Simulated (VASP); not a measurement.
# Sc2In6H (a cell with a defect) in VASP: single point with PBEsol

Aim: the single point of Sc2In6H (a cell with a defect) with PBEsol.

Everything below comes from runs of VASP 6.6.1. Logs are shortened: lines on timing, memory, paths and dates and some standing lists are left out, and cuts for length are marked.

**1. The cell of the first run**

The cell holds a defect, 9 atoms: a = 8.920 Å, b = 4.460 Å, c = 4.460 Å, α = 90.00°, β = 90.00°, γ = 90.00°.

**2. Single point, PBEsol**

File INCAR:

```
PREC = Accurate
ENCUT = 400
EDIFF = 1E-6
ISMEAR = -1
SIGMA = 0.1
LREAL = F
LASPH = T
NELM = 120
ALGO = Normal
ISIF = 2
LWAVE = F
LCHARG = F
GGA = PS
NBANDS = 60
GGA_COMPAT = F
```

File KPOINTS:

```
Automatic mesh
0
Gamma
  1 2 2
```

File POSCAR:

```
Sc2In6H
1.0
    8.9200000000      0.0000000000      0.0000000000
    0.0000000000      4.4600000000      0.0000000000
    0.0000000000      0.0000000000      4.4600000000
Sc In H
2 6 1
Direct
    0.0000000000      0.0000000000      0.0000000000
    0.5000000000      0.0000000000      0.0000000000
    0.0000000000      0.5000000000      0.5000000000
    0.2500000000      0.0000000000      0.5000000000
    0.2500000000      0.5000000000      0.0000000000
    0.5000000000      0.5000000000      0.5000000000
    0.7500000000      0.0000000000      0.5000000000
    0.7500000000      0.5000000000      0.0000000000
   -0.2500000000     -0.5000000000      0.5000000000
```

Potentials or basis: VASP PAW PBE potentials, release 64 (Sc_sv, In_d, H).

Command:

```
$ cat potpaw_PBE.64/Sc_sv/POTCAR potpaw_PBE.64/In_d/POTCAR potpaw_PBE.64/H/POTCAR > POTCAR
$ mpirun -np 1 vasp_std > vasp.out
```

OUTCAR:

```text
PREC = Accurate
   ENCUT = 400
   EDIFF = 1E-6
   ISMEAR = -1
   LREAL = F
   LASPH = T
   NELM = 120
   ISIF = 2
   GGA = PS

 ion  position               nearest neighbor table
   1  0.000  0.000  0.000-   3 3.15   4 3.15   5 3.15   7 3.15   8 3.15   3 3.15   4 3.15   7 3.15
                             3 3.15   5 3.15   8 3.15   3 3.15
   2  0.500  0.000  0.000-   4 3.15   5 3.15   6 3.15   7 3.15   8 3.15   4 3.15   6 3.15   7 3.15
                             5 3.15   6 3.15   8 3.15   6 3.15
   3  0.000  0.500  0.500-   9 2.23   4 3.15   5 3.15   7 3.15   8 3.15   1 3.15   1 3.15   5 3.15
                             8 3.15   1 3.15   4 3.15   7 3.15   1 3.15
   4  0.250  0.000  0.500-   1 3.15   2 3.15   3 3.15   5 3.15   6 3.15   1 3.15   2 3.15   5 3.15
                             3 3.15   5 3.15   6 3.15   5 3.15
   5  0.250  0.500  0.000-   1 3.15   2 3.15   3 3.15   4 3.15   6 3.15   3 3.15   4 3.15   6 3.15
                             1 3.15   2 3.15   4 3.15   4 3.15
   6  0.500  0.500  0.500-   9 2.23   4 3.15   5 3.15   7 3.15   8 3.15   2 3.15   2 3.15   5 3.15
                             8 3.15   2 3.15   4 3.15   7 3.15   2 3.15
   7  0.750  0.000  0.500-   9 2.23   9 2.23   3 3.15   6 3.15   8 3.15   1 3.15   1 3.15   2 3.15
                             8 3.15   3 3.15   6 3.15   8 3.15   2 3.15   8 3.15
   8  0.750  0.500  0.000-   9 2.23   9 2.23   3 3.15   6 3.15   7 3.15   1 3.15   3 3.15   6 3.15
                             7 3.15   2 3.15   1 3.15   2 3.15   7 3.15   7 3.15
   9  0.750  0.500  0.500-   3 2.23   6 2.23   7 2.23   8 2.23   8 2.23   7 2.23

  LATTYP: Found a simple tetragonal cell.
 ALAT       =     4.4600000000
 C/A-ratio  =     2.0000000000

  Lattice vectors:

 A1 = (   0.0000000000,   4.4600000000,   0.0000000000)
 A2 = (   0.0000000000,   0.0000000000,   4.4600000000)
 A3 = (   8.9200000000,   0.0000000000,   0.0000000000)

Analysis of symmetry for initial positions (statically):
=====================================================================
 Subroutine PRICEL returns:
 Original cell was already a primitive cell.

 Routine SETGRP: Setting up the symmetry group for a
 simple tetragonal supercell.

 Subroutine GETGRP returns: Found 16 space group operations
 (whereof  8 operations were pure point group operations)
 out of a pool of 16 trial point group operations.

The static configuration has the point symmetry C_4v.
 The point group associated with its full space group is D_4h.

Analysis of symmetry for dynamics (positions and initial velocities):
=====================================================================
 Subroutine PRICEL returns:
 Original cell was already a primitive cell.

 Routine SETGRP: Setting up the symmetry group for a
 simple tetragonal supercell.

 Subroutine GETGRP returns: Found 16 space group operations
 (whereof  8 operations were pure point group operations)
 out of a pool of 16 trial point group operations.

The dynamic configuration has the point symmetry C_4v.
 The point group associated with its full space group is D_4h.

 Subroutine INISYM returns: Found 16 space group operations
 (whereof  8 operations are pure point group operations),
 and found     1 'primitive' translations

----------------------------------------------------------------------------------------

                                     Primitive cell

  volume of cell :     177.4331

  direct lattice vectors                    reciprocal lattice vectors
     8.920000000  0.000000000  0.000000000     0.112107623  0.000000000  0.000000000
     0.000000000  4.460000000  0.000000000     0.000000000  0.224215247  0.000000000
     0.000000000  0.000000000  4.460000000     0.000000000  0.000000000  0.224215247

  length of vectors
     8.920000000  4.460000000  4.460000000     0.112107623  0.224215247  0.224215247

  position of ions in fractional coordinates (direct lattice)
     0.000000000  0.000000000  0.000000000
     0.500000000  0.000000000  0.000000000
     0.000000000  0.500000000  0.500000000
     0.250000000  0.000000000  0.500000000
     0.250000000  0.500000000  0.000000000
     0.500000000  0.500000000  0.500000000
     0.750000000  0.000000000  0.500000000
     0.750000000  0.500000000  0.000000000
     0.750000000  0.500000000  0.500000000

  ion indices of the primitive-cell ions
   primitive index   ion index
                 1           1
                 2           2
                 3           3
                 4           4
                 5           5
                 6           6
                 7           7
                 8           8
                 9           9

----------------------------------------------------------------------------------------

 KPOINTS: Automatic mesh

Automatic generation of k-mesh.
 Grid dimensions read from file:
 generate k-points for:    1    2    2

 Generating k-lattice:

  Cartesian coordinates                     Fractional coordinates (reciprocal lattice)
     0.112107623  0.000000000  0.000000000     1.000000000  0.000000000  0.000000000
     0.000000000  0.112107623  0.000000000     0.000000000  0.500000000  0.000000000
     0.000000000  0.000000000  0.112107623     0.000000000  0.000000000  0.500000000

  Length of vectors
     0.112107623  0.112107623  0.112107623

  Shift w.r.t. Gamma in fractional coordinates (k-lattice)
     0.000000000  0.000000000  0.000000000

 Subroutine IBZKPT returns following result:
 ===========================================

 Found      3 irreducible k-points:

 Following reciprocal coordinates:
            Coordinates               Weight
  0.000000  0.000000  0.000000      1.000000
  0.000000  0.500000  0.000000      2.000000
  0.000000  0.500000  0.500000      1.000000
   k-points           NKPTS =      3   k-points in BZ     NKDIM =      3   number of bands    NBANDS=     60
   number of dos      NEDOS =    301   number of ions     NIONS =      9
   total plane-waves  NPLWV =  54000
   dimension x,y,z NGX =    60 NGY =   30 NGZ =   30
   dimension x,y,z NGXF=   120 NGYF=   60 NGZF=   60
   ions per type =               2   6   1
   NGX,Y,Z   is equivalent  to a cutoff of  11.18, 11.18, 11.18 a.u.
   NGXF,Y,Z  is equivalent  to a cutoff of  22.36, 22.36, 22.36 a.u.
 SYSTEM =  unknown system
   PREC   = accura    normal or accurate (medium, high low for compatibility)
   ISTART =      0    job   : 0-new  1-cont  2-samecut
   ICHARG =      2    charge: 1-file 2-atom 10-const
   ISPIN  =      1    spin polarized calculation?
   LNONCOLLINEAR =      F non collinear calculations
   LSORBIT =      F    spin-orbit coupling
   LASPH  =      T    aspherical Exc in radial PAW
   ENCUT  =  400.0 eV  29.40 Ry    5.42 a.u.  14.55  7.27  7.27*2*pi/ulx,y,z
   NELM   =    120;   NELMIN=  2; NELMDL= -5     # of ELM steps
   EDIFF  = 0.1E-05   stopping-criterion for ELM
   LREAL  =      F    real-space projection
   EDIFFG = 0.1E-04   stopping-criterion for IOM
   NSW    =      0    number of steps for IOM
   IBRION =     -1    ionic relax: 0-MD 1-quasi-New 2-CG
   NFREE  =      0    steps in history (QN), initial steepest desc. (CG)
   ISIF   =      2    stress and relaxation
   ISYM   =      2    0-nonsym 1-usesym 2-fastsym
   POTIM  = 0.5000    time-step for ionic-motion
   TEBEG  =    0.0;   TEEND  =   0.0 temperature during run
   PSTRESS=    0.0 pullay stress
   NELECT =     101.0000    total number of electrons
   NUPDOWN=      -1.0000    fix difference up-down
   EMIN   =  10.00;   EMAX   =-10.00  energy-range for DOS
   EFERMI =   0.00;   METHOD = LEGACY
   ISMEAR =    -1;   SIGMA  =   0.10  broadening in eV -4-tet -1-fermi 0-gaus
   EFERMI_NEDOS =   21; number of points for ismear=-14 and -15
   IALGO  =     38    algorithm
   IMIX   =      4    mixing-type and parameters
     AMIX     =   0.40;   BMIX     =  1.00
     AMIX_MAG =   1.60;   BMIX_MAG =  1.00
  volume/ion in A,a.u.               =      19.71       133.04
  Fermi-wavevector in a.u.,A,eV,Ry     =   1.356762  2.563909 25.045658  1.840804
  Thomas-Fermi vector in A             =   2.483738
   LORBIT       =      0    0 simple, 1 ext, 2 COOP (PROOUT), +10 PAW based schemes
   GGA     = PS    functional components
   LHFCALC =     F    Hartree Fock is set to
   AEXX    =    0.0000 exact exchange contribution
   IVDW    =     0    specifies the selected vdW correction
   LEPSILON=     F    determine dielectric tensor
   LRPA    =     F    only Hartree local field effects (RPA)
 non-spin polarized calculation
  energy-cutoff  :      400.00
  volume of cell :      177.43
 maximum number of plane-waves:      3268
 NGX is ok and might be reduce to    60

 number of electron     101.0000006 magnetization

 Free energy of the ion-electron system (eV)
  ---------------------------------------------------
  ext. energy  EPLUGINS =         0.00000000
  ---------------------------------------------------
  free energy    TOTEN  =       -34.81298648 eV

  energy without entropy =      -34.60341024  energy(sigma->0) =      -34.70819836

 E-fermi :   8.0349     XC(G=0): -11.0755

 val. band max:        7.9785040033   @ k =   0.0000   0.5000   0.0000
 cond. band min:       8.2824799401   @ k =   0.0000   0.5000   0.5000
 fundamental gap:      0.3039759368
 Fermi energy:         8.0348650221

 k-point     1 :       0.0000    0.0000    0.0000
  band No.  band energies     occupation
      1     -41.1022      2.00000
      2     -41.1021      2.00000
      3     -19.8710      2.00000
      4     -19.8710      2.00000
      5     -19.8705      2.00000
      6     -19.8705      2.00000
[... 52 lines left out ...]
     59      10.5564      0.00000
     60      11.3177      0.00000

 k-point     2 :       0.0000    0.5000    0.0000
  band No.  band energies     occupation
      1     -41.1021      2.00000
      2     -41.1018      2.00000
      3     -19.8825      2.00000
      4     -19.8804      2.00000
      5     -19.8713      2.00000
      6     -19.8710      2.00000
[... 52 lines left out ...]
     59      10.1012      0.00000
     60      11.1873      0.00000

 k-point     3 :       0.0000    0.5000    0.5000
  band No.  band energies     occupation
      1     -41.1018      2.00000
      2     -41.1016      2.00000
      3     -19.8804      2.00000
      4     -19.8804      2.00000
      5     -19.8783      2.00000
      6     -19.8783      2.00000
[... 52 lines left out ...]
     59      11.1750      0.00000
     60      11.1782      0.00000

------------------------ aborting loop because EDIFF is reached ----------------------------------------

  FORCE on cell =-STRESS in cart. coord.  units (eV):
  Direction    XX          YY          ZZ          XY          YZ          ZX
  --------------------------------------------------------------------------------------
  -------------------------------------------------------------------------------------
  Total        1.7228650      6.4102900      6.4102900      0.0000000      0.0000000      0.0000000
  in kB       15.5570501     57.8833539     57.8833539      0.0000000      0.0000000      0.0000000
  external PRESSURE =      43.7745860 kB  Pullay stress =       0.0000000 kB

 VOLUME and BASIS-vectors are now :
 -----------------------------------------------------------------------------
  energy-cutoff  :      400.00
  volume of cell :      177.43
      direct lattice vectors                 reciprocal lattice vectors
     8.920000000  0.000000000  0.000000000     0.112107623  0.000000000  0.000000000
     0.000000000  4.460000000  0.000000000     0.000000000  0.224215247  0.000000000
     0.000000000  0.000000000  4.460000000     0.000000000  0.000000000  0.224215247

 POSITION                                       TOTAL-FORCE (eV/Angst)
 -----------------------------------------------------------------------------------
      0.00000      0.00000      0.00000         0.209967     -0.000000      0.000000
      4.46000      0.00000      0.00000        -0.209967     -0.000000      0.000000
      0.00000      2.23000      2.23000        -0.540692     -0.000000     -0.000000
      2.23000      0.00000      2.23000        -0.000000     -0.000000     -0.000000
      2.23000      2.23000      0.00000        -0.000000     -0.000000      0.000000
      4.46000      2.23000      2.23000         0.540692     -0.000000      0.000000
      6.69000      0.00000      2.23000        -0.000000     -0.000000     -0.000000
      6.69000      2.23000      0.00000        -0.000000     -0.000000      0.000000
      6.69000      2.23000      2.23000         0.000000      0.000000      0.000000
 -----------------------------------------------------------------------------------
    total drift:                                0.000000     -0.000000     -0.000000

  FREE ENERGIE OF THE ION-ELECTRON SYSTEM (eV)
  ---------------------------------------------------
  free  energy   TOTEN  =       -34.8129864789 eV

  energy  without entropy=      -34.6034102391  energy(sigma->0) =      -34.70819836
```

Run time: 28 s. Hardware: 1 thread of Intel Xeon 8481C, shared host; peak memory 0.23 GiB.

Results:

| Item | Value |
| --- | --- |
| Free energy | -34.8130 eV |
| Pressure | 4.4 GPa |
| Largest force | 0.541 eV/Å |
| Band gap on the k mesh | zero (an odd number of electrons rules out a gap without spin polarisation) |

Forces in eV/Å, atoms in the order of the input:
```
Sc   0.210  0.000  0.000
Sc  -0.210  0.000  0.000
In  -0.541  0.000  0.000
In   0.000  0.000  0.000
In   0.000  0.000  0.000
In   0.541  0.000  0.000
In   0.000  0.000  0.000
In   0.000  0.000  0.000
H    0.000  0.000  0.000
```

Caveat: the k points lie up to 0.70 Å⁻¹ apart, too coarse for converged energies and pressures of a metal; the PAW data sets were made with another functional, which shifts forces and pressure a little; spin-orbit coupling is left out, which moves the levels of the heavy elements.

The gap in the log of VASP goes by the Fermi energy; the results here count the filled bands.